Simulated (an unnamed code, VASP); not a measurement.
Two plane-wave programs on TaMo2C3

```
Ta Mo C
1.0
     3.46456    0.00000    0.00000
     0.00000    3.46456    0.00000
     0.00000    0.00000    6.85997
Ta Mo C
1 2 3
Direct
  0.50000 0.50000 0.33716
  0.00000 0.00000 0.66035
  0.50000 0.50000 0.95610
  0.00000 0.00000 0.36134
  0.00000 0.50000 0.80964
  0.50000 0.00000 0.80964
```

Alike in both runs: functional PBE; k mesh 4 × 4 × 4; occupations gaussian, width 0.1 eV; no spin polarisation.

The unnamed code relaxed the structure, and its values are those at the end. VASP's run is a single point on that final structure, the one shown.

|  | VASP | unnamed code |
| --- | --- | --- |
| version | VASP 6.6.1 | unnamed code |
| potentials or method | VASP PAW PBE potentials, release 64 (Ta_pv, Mo_sv, C) | scalar-relativistic, plane waves, PAW |
| plane-wave cutoff (eV) | 520 | 420 |
| valence electrons in the cell | 51 | 53 |

The unnamed code gave:

* gap on the k mesh at the Fermi level (eV): none
* pressure (GPa): 0.1
* rms of the force components (eV/Å): 0.010

**Question.** Which values does VASP return?

**Answer.** gap on the k mesh at the Fermi level (eV): none; pressure (GPa): 0.3; rms of the force components (eV/Å): 0.020.

A gap of «none» marks a metal or a gap that the smearing closes. VASP's potentials hold 51 valence electrons a cell and the unnamed code's 53, so a difference there can come from the potentials and not from the codes.

The k mesh is coarse, so the values compare programs but aren't converged. Spin-orbit coupling is off throughout.

How long it took:

- unnamed code: 143 s of wall time on 1 thread of an Intel Xeon Platinum 8259CL (Skylake/Cascade Lake), started by `dft run input.yaml --threads 1 --pin off --max-ram 2560MiB --backend cpu --events-out ev --progress --plain --runs-dir out`.

Each time is that of a single run on a shared host, so it is rough. The unnamed code's time covers its whole relaxation, of 25 steps. The unnamed code was a development build. These times show the scale of the cost.
